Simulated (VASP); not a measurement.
# HoAuF4 (Cmmm) in VASP: relaxation of cell and atoms with PBE

Aim: the relaxation of cell and atoms of HoAuF4 with PBE.

Program: VASP 6.6.1. These are calculated values, not measurements. Logs are shortened: lines on timing, memory, paths and dates and some standing lists are left out, and cuts for length are marked.

## 1. The cell of the first run

Symmetry: Cmmm, No. 65, orthorhombic system. Conventional cell: a = 7.383 Å, b = 7.456 Å, c = 3.504 Å, α = 90.00°, β = 90.00°, γ = 90.00°. Ho (site symmetry mmm) has 6 F at 2.24 to 2.27 Å within 3.0 Å. Within 3.0 Å of Au (site symmetry mmm) lie 6 F at 2.28 Å. F (site symmetry m2m) has 2 Ho at 2.27 Å and 1 Au at 2.28 Å and 1 F at 2.89 Å within 3.0 Å. F (site symmetry 2mm) has 1 Ho at 2.24 Å and 2 Au at 2.28 Å and 1 F at 2.91 Å within 3.0 Å.

The cell was generated, and may not be a known phase.

## 2. Relaxation of cell and atoms, PBE

INCAR reads:

```
PREC     = Accurate       # precision mode
ENCUT    = 600            # plane-wave cutoff, eV
EDIFF    = 1E-7           # SCF threshold, eV
ISMEAR   = 0              # smearing method
SIGMA    = 0.15           # smearing width, eV
LREAL    = False          # projectors in reciprocal space
LASPH    = True           # aspherical terms in the spheres
NELM     = 200            # most SCF steps
ALGO     = Normal         # electronic algorithm
ISIF     = 3              # what is computed and relaxed
LWAVE    = False          # write WAVECAR
LCHARG   = False          # write CHGCAR
GGA      = PE             # functional
IBRION   = 2              # ionic algorithm
NSW      = 36             # ionic steps
EDIFFG   = -0.08          # ionic threshold
GGA_COMPAT= False        
NELMIN   = 4            
LMAXMIX  = 6              # l up to which the mixer works
```

KPOINTS reads:

```
Automatic mesh
0
Gamma
  2 2 3
```

POSCAR reads:

```
HoAuF4
1.0
    3.6914583600     -3.7278104100      0.0000000000
    3.6914583600      3.7278104100      0.0000000000
    0.0000000000      0.0000000000      3.5042320800
Ho Au F
1 1 4
Direct
    0.0000000000      0.0000000000      0.0000000000
    0.5000000000      0.5000000000      0.5000000000
    0.1939020100      0.8060979900      0.5000000000
    0.8060979900      0.1939020100      0.5000000000
    0.3031710100      0.3031710100      0.0000000000
    0.6968289900      0.6968289900      0.0000000000
```

Potentials or basis: VASP PAW PBE potentials, release 64 (Ho_3, Au, F), 4f in core.

On the command line:

```console
> cat potpaw_PBE.64/Ho_3/POTCAR potpaw_PBE.64/Au/POTCAR potpaw_PBE.64/F/POTCAR > POTCAR
> mpirun -np 1 vasp_std > vasp.out
```

OUTCAR:

```text
PREC = Accurate
   ENCUT = 600
   EDIFF = 1E-7
   ISMEAR = 0
   LREAL = False
   LASPH = True
   NELM = 200
   ISIF = 3
   GGA = PE
   IBRION = 2
   NSW = 36
   EDIFFG = -0.08
   NELMIN = 4

 ion  position               nearest neighbor table
   1  0.000  0.000  0.000-   5 2.24   6 2.24   3 2.27   4 2.27   3 2.27   4 2.27
   2  0.500  0.500  0.500-   5 2.28   6 2.28   5 2.28   6 2.28   3 2.28   4 2.28
   3  0.194  0.806  0.500-   1 2.27   1 2.27   2 2.28
   4  0.806  0.194  0.500-   1 2.27   1 2.27   2 2.28
   5  0.303  0.303  0.000-   1 2.24   2 2.28   2 2.28
   6  0.697  0.697  0.000-   1 2.24   2 2.28   2 2.28

  LATTYP: Found a base centered orthorhombic cell.
 ALAT       =     7.3829167200
 B/A-ratio  =     1.0098476121
 C/A-ratio  =     0.4746406079

  Lattice vectors:

 A1 = (   3.6914583600,  -3.7278104100,   0.0000000000)
 A2 = (   3.6914583600,   3.7278104100,   0.0000000000)
 A3 = (   0.0000000000,   0.0000000000,   3.5042320800)

Analysis of symmetry for initial positions (statically):
=====================================================================
 Subroutine PRICEL returns:
 Original cell was already a primitive cell.

 Routine SETGRP: Setting up the symmetry group for a
 base centered orthorhombic supercell.

 Subroutine GETGRP returns: Found  8 space group operations
 (whereof  8 operations were pure point group operations)
 out of a pool of  8 trial point group operations.

The static configuration has the point symmetry D_2h.

Analysis of symmetry for dynamics (positions and initial velocities):
=====================================================================
 Subroutine PRICEL returns:
 Original cell was already a primitive cell.

 Routine SETGRP: Setting up the symmetry group for a
 base centered orthorhombic supercell.

 Subroutine GETGRP returns: Found  8 space group operations
 (whereof  8 operations were pure point group operations)
 out of a pool of  8 trial point group operations.

The dynamic configuration has the point symmetry D_2h.

 Subroutine INISYM returns: Found  8 space group operations
 (whereof  8 operations are pure point group operations),
 and found     1 'primitive' translations

----------------------------------------------------------------------------------------

                                     Primitive cell

  volume of cell :      96.4439

  direct lattice vectors                    reciprocal lattice vectors
     3.691458360 -3.727810410  0.000000000     0.135447823 -0.134126993  0.000000000
     3.691458360  3.727810410  0.000000000     0.135447823  0.134126993  0.000000000
     0.000000000  0.000000000  3.504232080     0.000000000  0.000000000  0.285369227

  length of vectors
     5.246278231  5.246278231  3.504232080     0.190620469  0.190620469  0.285369227

  position of ions in fractional coordinates (direct lattice)
     0.000000000  0.000000000  0.000000000
     0.500000000  0.500000000  0.500000000
     0.193902010  0.806097990  0.500000000
     0.806097990  0.193902010  0.500000000
     0.303171010  0.303171010  0.000000000
     0.696828990  0.696828990  0.000000000

  ion indices of the primitive-cell ions
   primitive index   ion index
                 1           1
                 2           2
                 3           3
                 4           4
                 5           5
                 6           6

----------------------------------------------------------------------------------------

 KPOINTS: Automatic mesh

Automatic generation of k-mesh.
 Grid dimensions read from file:
 generate k-points for:    2    2    3

 Generating k-lattice:

  Cartesian coordinates                     Fractional coordinates (reciprocal lattice)
     0.067723912 -0.067063496  0.000000000     0.500000000  0.000000000  0.000000000
     0.067723912  0.067063496  0.000000000     0.000000000  0.500000000  0.000000000
     0.000000000  0.000000000  0.095123076     0.000000000  0.000000000  0.333333333

  Length of vectors
     0.095310234  0.095310234  0.095123076

  Shift w.r.t. Gamma in fractional coordinates (k-lattice)
     0.000000000  0.000000000  0.000000000

 Subroutine IBZKPT returns following result:
 ===========================================

 Found      6 irreducible k-points:

 Following reciprocal coordinates:
            Coordinates               Weight
  0.000000  0.000000  0.000000      1.000000
  0.500000 -0.000000  0.000000      2.000000
  0.500000  0.500000  0.000000      1.000000
  0.000000  0.000000  0.333333      2.000000
  0.500000 -0.000000  0.333333      4.000000
  0.500000  0.500000  0.333333      2.000000
   k-points           NKPTS =      6   k-points in BZ     NKDIM =      6   number of bands    NBANDS=     28
   number of dos      NEDOS =    301   number of ions     NIONS =      6
   total plane-waves  NPLWV =  49392
   dimension x,y,z NGX =    42 NGY =   42 NGZ =   28
   dimension x,y,z NGXF=    84 NGYF=   84 NGZF=   56
   ions per type =               1   1   4
   NGX,Y,Z   is equivalent  to a cutoff of  13.31, 13.31, 13.28 a.u.
   NGXF,Y,Z  is equivalent  to a cutoff of  26.62, 26.62, 26.57 a.u.
 SYSTEM =  unknown system
   PREC   = accura    normal or accurate (medium, high low for compatibility)
   ISTART =      0    job   : 0-new  1-cont  2-samecut
   ICHARG =      2    charge: 1-file 2-atom 10-const
   ISPIN  =      1    spin polarized calculation?
   LNONCOLLINEAR =      F non collinear calculations
   LSORBIT =      F    spin-orbit coupling
   LASPH  =      T    aspherical Exc in radial PAW
   ENCUT  =  600.0 eV  44.10 Ry    6.64 a.u.  10.48 10.48  7.00*2*pi/ulx,y,z
   NELM   =    200;   NELMIN=  4; NELMDL= -5     # of ELM steps
   EDIFF  = 0.1E-06   stopping-criterion for ELM
   LREAL  =      F    real-space projection
   EDIFFG = -.8E-01   stopping-criterion for IOM
   NSW    =     36    number of steps for IOM
   IBRION =      2    ionic relax: 0-MD 1-quasi-New 2-CG
   NFREE  =      1    steps in history (QN), initial steepest desc. (CG)
   ISIF   =      3    stress and relaxation
   ISYM   =      2    0-nonsym 1-usesym 2-fastsym
   POTIM  = 0.5000    time-step for ionic-motion
   TEBEG  =    0.0;   TEEND  =   0.0 temperature during run
   PSTRESS=    0.0 pullay stress
   NELECT =      48.0000    total number of electrons
   NUPDOWN=      -1.0000    fix difference up-down
   EMIN   =  10.00;   EMAX   =-10.00  energy-range for DOS
   EFERMI =   0.00;   METHOD = LEGACY
   ISMEAR =     0;   SIGMA  =   0.15  broadening in eV -4-tet -1-fermi 0-gaus
   EFERMI_NEDOS =   21; number of points for ismear=-14 and -15
   IALGO  =     38    algorithm
   IMIX   =      4    mixing-type and parameters
     AMIX     =   0.40;   BMIX     =  1.00
     AMIX_MAG =   1.60;   BMIX_MAG =  1.00
  volume/ion in A,a.u.               =      16.07       108.47
  Fermi-wavevector in a.u.,A,eV,Ry     =   1.297370  2.451673 22.900887  1.683168
  Thomas-Fermi vector in A             =   2.428766
   LORBIT       =      0    0 simple, 1 ext, 2 COOP (PROOUT), +10 PAW based schemes
   GGA     = PE    functional components
   LHFCALC =     F    Hartree Fock is set to
   AEXX    =    0.0000 exact exchange contribution
   IVDW    =     0    specifies the selected vdW correction
   LEPSILON=     F    determine dielectric tensor
   LRPA    =     F    only Hartree local field effects (RPA)
 conjugate gradient relaxation of ions
 non-spin polarized calculation
 Gauss-broadening in eV      SIGMA  =   0.15
  energy-cutoff  :      600.00
  volume of cell :       96.44
 maximum number of plane-waves:      3249
 NGX is ok and might be reduce to    42
   NGX = 21   NGY = 21   NGZ = 13

--------------------------------------- Ionic step        1  -------------------------------------------

 number of electron      48.0000002 magnetization

 Free energy of the ion-electron system (eV)
  ---------------------------------------------------
  ext. energy  EPLUGINS =         0.00000000
  ---------------------------------------------------
  free energy    TOTEN  =       -29.93625663 eV

  energy without entropy =      -29.91913469  energy(sigma->0) =      -29.92769566

------------------------ aborting loop because EDIFF is reached ----------------------------------------

  FORCE on cell =-STRESS in cart. coord.  units (eV):
  Direction    XX          YY          ZZ          XY          YZ          ZX
  --------------------------------------------------------------------------------------
  -------------------------------------------------------------------------------------
  Total        0.2034228      5.0990935      6.3084059      0.0000000      0.0000000      0.0000000
  in kB        3.3793686     84.7088741    104.7986194      0.0000000      0.0000000      0.0000000
  external PRESSURE =      64.2956207 kB  Pullay stress =       0.0000000 kB
[... 101 lines left out ...]
  FREE ENERGIE OF THE ION-ELECTRON SYSTEM (eV)
  ---------------------------------------------------
  free  energy   TOTEN  =       -30.9033413206 eV

  energy  without entropy=      -30.9031667283  energy(sigma->0) =      -30.90325402

[... ionic steps 4 to 8 ...]

--------------------------------------- Ionic step        9  -------------------------------------------

 number of electron      48.0000032 magnetization

------------------------ aborting loop because EDIFF is reached ----------------------------------------

  FORCE on cell =-STRESS in cart. coord.  units (eV):
  Direction    XX          YY          ZZ          XY          YZ          ZX
  --------------------------------------------------------------------------------------
  -------------------------------------------------------------------------------------
  Total       -0.1417920     -0.0356132     -0.0827886      0.0000000      0.0000000      0.0000000
  in kB       -1.9788773     -0.4970254     -1.1554138      0.0000000      0.0000000      0.0000000
  external PRESSURE =      -1.2104388 kB  Pullay stress =       0.0000000 kB
[... 65 lines left out ...]
  energy  without entropy=      -31.1268130824  energy(sigma->0) =      -31.12687694

--------------------------------------- Ionic step       11  -------------------------------------------

 number of electron      48.0000009 magnetization

 Free energy of the ion-electron system (eV)
  ---------------------------------------------------
  ext. energy  EPLUGINS =         0.00000000
  ---------------------------------------------------
  free energy    TOTEN  =       -31.12910295 eV

  energy without entropy =      -31.12891300  energy(sigma->0) =      -31.12900797

 E-fermi :   0.7265     XC(G=0):  -8.4855

 val. band max:        0.3899209596   @ k =   0.5000  -0.0000   0.0000
 cond. band min:       1.0392455043   @ k =   0.0000   0.0000   0.0000
 fundamental gap:      0.6493245448
 Fermi energy:         0.7265286642

 k-point     1 :       0.0000    0.0000    0.0000
  band No.  band energies     occupation
      1     -24.1466      2.00000
      2     -23.9591      2.00000
      3     -22.8365      2.00000
      4     -22.6628      2.00000
      5     -22.3936      2.00000
      6     -21.0541      2.00000
[... 208 lines left out ...]
  FREE ENERGIE OF THE ION-ELECTRON SYSTEM (eV)
  ---------------------------------------------------
  free  energy   TOTEN  =       -31.1291029457 eV

  energy  without entropy=      -31.1289129988  energy(sigma->0) =      -31.12900797

 reached required accuracy - stopping structural energy minimisation
```

Run time: 2.7 min. Hardware: 1 thread of Intel Xeon Platinum 8559C (Emerald Rapids), shared host; peak memory 0.23 GiB.

Results:

* Free energy: -31.1291 eV
* Relaxed volume: 19.03 Å³/atom
* Relaxed cell: a = 5.700 Å, b = 5.700 Å, c = 3.533 Å, α = 90.00°, β = 90.00°, γ = 95.99°
* Space group after relaxing (to 0.1 Å): Cmmm (No. 65)
* Energy gained by relaxing: 198.8 meV/atom
* Ionic steps: 11
* Pressure after relaxing: 0.3 GPa
* Largest force after relaxing: 0.051 eV/Å
* Band gap on the k mesh: 0.65 eV (least direct gap 0.73 eV)

Forces on the atoms (eV/Å):
```
Ho   0.000  0.000  0.000
Au   0.000  0.000  0.000
F    0.000  0.051  0.000
F    0.000 -0.051  0.000
F    0.003  0.000  0.000
F   -0.003  0.000  0.000
```

Step by step:
```
step  energy change (eV)  largest force (eV/Å)  pressure (GPa)  volume (Å³)
   1              0.0000                2.4368            6.43        96.44
   2             -0.9273                1.1471            0.00       105.66
   3             -0.9671                0.8949           -0.63       108.15
   4             -1.1016                0.3050            0.17       108.13
   5             -1.1174                0.1284            0.77       108.10
   6             -1.1456                0.0610            0.52       109.65
   7             -1.1856                0.1001            0.09       114.23
   8             -1.1863                0.1165           -0.01       114.82
   9             -1.1904                0.0826           -0.12       114.80
  10             -1.1907                0.1195           -0.15       114.79
  11             -1.1928                0.0508            0.30       114.17
```

Final structure:
```xyz
6
Lattice="3.8144 -4.2359 0.0000 3.8144 4.2359 0.0000 0.0000 0.0000 3.5331" Properties=species:S:1:pos:R:3 pbc="T T T"
Ho    0.0000    0.0000    0.0000
Au    3.8144    0.0000    1.7666
F     3.8144    2.9085    1.7666
F     3.8144   -2.9085    1.7666
F     2.1542    0.0000    0.0000
F     5.4746    0.0000    0.0000
```

Caveat: the k points lie up to 0.59 Å⁻¹ apart in the final cell; the volume moved by over 15 % at a fixed basis, so the end points are rough; spin-orbit coupling is left out, which moves the levels of the heavy elements; the 4f electrons are frozen in the core, so they carry no moment and show no levels; the relaxation stopped at a loose force limit of 0.08 eV/Å, so its end isn't a converged minimum. Spin polarisation is off, so any magnetic state and its effect on volume and gap are missing.
